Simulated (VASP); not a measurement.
## Co: electric field gradients with PBEsol

The system is Co.

```
CELL_PARAMETERS angstrom
2.50540 0.00000 0.00000
-1.25270 2.16974 0.00000
0.00000 0.00000 4.08930
ATOMIC_POSITIONS crystal
Co 0.33333 0.66667 0.25000
Co 0.66667 0.33333 0.75000
```

- Program: VASP 6.6.1
- Task: electric field gradients
- Functional: PBEsol
- Potentials or basis: VASP PAW PBE potentials, release 64 (Co)
- Cutoff: 520 eV
- k mesh: 21 × 21 × 11
- Occupations: fermi-dirac, width 0.05 eV
- Spin: collinear spin, ferromagnetic start
- Starting moments: [2.0, 2.0] μB
- Dipole correction: no
- Further INCAR settings: ALGO = Normal; EDIFF = 1e-08; NBANDS = 20

```json
{
 "Pressure": "-14.9 GPa",
 "Net moment": "3.24 μB per cell",
 "Site moments": "Co +1.64 μB",
 "Largest electric field gradient by atom": "Co -0.9 V/Å²",
 "Valence electrons inside the program's atomic spheres": "Co 8.22"
}
```

Stress tensor (GPa, compression positive):
```
-13.99   0.00   0.00
  0.00 -13.99   0.00
  0.00   0.00 -16.61
```

Levels at points of the mesh, in eV from the Fermi level:
Spin up:
| k point | band 8 | band 9 | band 10 | band 11 | band 12 | band 13 | band 14 | band 15 |
| --- | --- | --- | --- | --- | --- | --- | --- | --- |
| (0.00, 0.00, 0.00) | -1.88 | -1.88 | -0.85 | -0.85 | -0.22 | 5.98 | 21.84 | 24.23 |
Spin down:
```tsv
k point	band 5	band 6	band 7	band 8	band 9	band 10
(0.00, 0.00, 0.00)	-0.91	-0.57	-0.57	-0.22	-0.11	-0.11
```

Electric field gradients, principal values (V/Å²):
```
atom  least  middle  greatest (by size)
1 Co  0.427   0.429              -0.856
2 Co  0.427   0.429              -0.856
```

Run time: 4.2 min on 1 thread of Intel(R) Xeon(R) Platinum 8488C (Sapphire Rapids), on a shared host, peak memory 0.28 GiB.

Caveat: the cell stands under tension; without QUAD_EFG the Cq values of the log hold for a quadrupole moment of 1 mb, not for the nuclei; the PAW data sets were made with another functional, which shifts forces and pressure a little.
